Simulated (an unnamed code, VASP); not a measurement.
**One calculation of Cr, two programs**

```
Cr
1.0
     0.00000    2.47269    2.47269
     2.47269    0.00000    2.47269
     2.47269    2.47269    0.00000
Cr
2
Direct
  0.12500 0.12500 0.12500
  0.87500 0.87500 0.87500
```

Alike in both runs: task single point; functional PBEsol; k mesh 12 × 12 × 12; occupations fermi-dirac, width 0.1 eV; no spin polarisation.

|  | VASP | unnamed code |
| --- | --- | --- |
| version | VASP 6.6.1 | unnamed code |
| potentials or method | VASP PAW PBE potentials, release 64 (Cr_pv) | plane waves (420 eV) with PAW, scalar-relativistic |
| plane-wave cutoff (eV) | 500 | 420 |
| valence electrons in the cell | 24 | 28 |

|  | VASP | unnamed code | unnamed code less VASP |
| --- | --- | --- | --- |
| pressure (GPa) | 5.4 | 5.0 | -0.41 |

VASP's potentials were made for PBE, not for PBEsol, and the unnamed code warns of the same on its side. With one functional, cell and mesh, what is left measures potentials, basis and numerics. VASP's potentials hold 24 valence electrons a cell and the unnamed code's 28, so a difference there can come from the potentials and not from the codes.

How long it took:

|  | VASP | unnamed code |
| --- | --- | --- |
| wall time | not given | 0.79 s |
| run on | 1 core | 2 threads |
| processor | Intel Xeon 8259CL | AMD EPYC 9R45 (Zen 5) |
| launch command | `mpirun -np 1 vasp_std > vasp.out` | not recorded |

Each run was timed once on a host shared with other jobs, which can slow it. A time includes anything else that the run computed. The unnamed code was a development build.
